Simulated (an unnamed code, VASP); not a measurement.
**Zr3O: VASP beside the unnamed code**

The input INCAR:

```
SYSTEM = Zr3O
  ALGO = Fast
  EDIFF = 1E-7
  ENCUT = 520
  GGA = PS
  ISIF = 2
  ISMEAR = 0
  LASPH = .True.
  LCHARG = .True.
  LELF = .True.
  LREAL = .False.
  LVHAR = .True.
  LWAVE = .False.
  NBANDS = 52
  NELM = 100
  PREC = Accurate
  SIGMA = 0.15
```

The input KPOINTS:

```
k-points
0
Gamma
  12 12 8
  0 0 0
```

Contents of POSCAR:

```
Zr3O
1.0
    5.3600563542      0.0000000000      0.0000000000
   -2.6800281771      4.6419449684      0.0000000000
    0.0000000000      0.0000000000      5.1559330596
Zr O
6 2
Direct
    0.3393912867      0.0000000000      0.0000000000
    0.3393912867      0.3393912867      0.5000000000
    0.0000000000      0.3393912867      0.0000000000
    0.6606087133      0.0000000000      0.5000000000
    0.6606087133      0.6606087133      0.0000000000
    0.0000000000      0.6606087133      0.5000000000
    0.3333333333      0.6666666667      0.2500000000
    0.6666666667      0.3333333333      0.7500000000
```

Input for the unnamed code:

```yaml
crystal:
  lattice:
    - [5.3600563542, 0.0, 0.0]
    - [-2.6800281771, 4.6419449684, 0.0]
    - [0.0, 0.0, 5.1559330596]
  atoms:
    - { symbol: Zr, position: [0.3393912867, 0.0, 0.0] }
    - { symbol: Zr, position: [0.3393912867, 0.3393912867, 0.5] }
    - { symbol: Zr, position: [0.0, 0.3393912867, 0.0] }
    - { symbol: Zr, position: [0.6606087133, 0.0, 0.5] }
    - { symbol: Zr, position: [0.6606087133, 0.6606087133, 0.0] }
    - { symbol: Zr, position: [0.0, 0.6606087133, 0.5] }
    - { symbol: O, position: [0.3333333333, 0.6666666667, 0.25] }
    - { symbol: O, position: [0.6666666667, 0.3333333333, 0.75] }
basis:
  ecutwfc: 420
kpoints:
  mp_grid: { grid: [12, 12, 8] }
hamiltonian:
  xc: pbesol
scf:
  occupations: { method: gaussian, width: 0.15 }
output:
  forces: true
  stress: true
  eigenvalues: true
```

Change from the starting cell: strain -0.040 along x and y, +0.000 along z, atoms carried along.

Alike in both runs: task single point; functional PBEsol; k mesh 12 × 12 × 8; occupations gaussian, width 0.15 eV; no spin polarisation.

|  | VASP | unnamed code |
| --- | --- | --- |
| version | VASP 6.6.1 | unnamed code |
| potentials or method | VASP PAW PBE potentials, release 64 (Zr_sv, O) | scalar-relativistic, plane waves, PAW |
| plane-wave cutoff (eV) | 520 | 420 |
| valence electrons in the cell | 84 | 84 |

```csv
,VASP,unnamed code,unnamed code less VASP
gap on the k mesh at the Fermi level (eV),none,none,-
pressure (GPa),14.7,14.4,-0.28
"traceless stress, the component that is largest in VASP (GPa)",-4.09,-4.11,-0.017
rms of the force components (eV/Å),0.199,0.190,-0.0095
```

VASP's potentials were made for PBE, not for PBEsol. Atom by atom the forces differ by 0.009 eV/Å (rms over components). A gap of «none» marks a metal or a gap that the smearing closes. The functional is the same, so the differences come from potentials, cutoffs and numerics.

Cost of the runs:

- unnamed code: 12 s of wall time on 2 threads of an Intel Xeon 6975P-C (Granite Rapids), started by `dft run input.yaml --threads 2 --pin off --max-ram 5120MiB --backend cpu --events-out ev --progress --plain --runs-dir out`.

Each run was timed once on a shared host, so it is rough. A run may also have computed things that aren't shown. The unnamed code was a development build. These times show the scale of the cost.
